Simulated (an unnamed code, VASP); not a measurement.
## Ni3Pt: VASP beside the unnamed code

```
Ni Pt
1.0
     3.62457    0.00000    0.00000
     0.00000    3.62457    0.00000
     0.00000    0.00000    3.62457
Ni Pt
3 1
Direct
  0.50000 0.00000 0.50000
  0.00000 0.50000 0.50000
  0.50000 0.50000 0.00000
  0.00000 0.00000 0.00000
```

Alike in both runs: task single point; functional LDA; k mesh 9 × 9 × 9; occupations fermi-dirac, width 0.05 eV; collinear spin.

```csv
,VASP,unnamed code
version,VASP 6.6.1,unnamed code
potentials or method,"VASP PAW LDA potentials, release 64 (Ni, Pt)","PAW with the unnamed code's default frozen-core files, scalar-relativistic"
plane-wave cutoff (eV),600,420
valence electrons in the cell,40,72
```

|  | VASP | unnamed code | unnamed code less VASP |
| --- | --- | --- | --- |
| pressure (GPa) | -11.6 | -11.7 | -0.09 |
| net moment per atom (μB) | 0.54 | 0.57 | +0.022 |
| size of the moment on the site where the two differ most (μB) | 0.62 | 0.67 | +0.045 |

LDA's correlation is that of Perdew and Zunger in VASP and of Perdew and Wang (1992) in the unnamed code. Site moments also hang on the region over which each program counts them. VASP's potentials hold 40 valence electrons a cell and the unnamed code's 72, so a difference there can come from the potentials and not from the codes. The unnamed code's warnings: seeded moment not kept.

Spin-orbit coupling is off throughout.

How long it took:

|  | VASP | unnamed code |
| --- | --- | --- |
| wall time | not given | 13 s |
| run on | 1 core | 2 threads |
| processor | virtual AMD Turin | Intel Xeon Platinum 8581C (Emerald Rapids) |
| launch command | `mpirun -np 1 vasp_std > vasp.out` | `dft run input.yaml --threads 2 --pin off --max-ram 6144MiB --backend cpu --events-out ev --progress --plain --runs-dir out` |

Each run was timed once on a shared host, so it is rough. A time includes anything else that the run computed. The unnamed code was a development build.
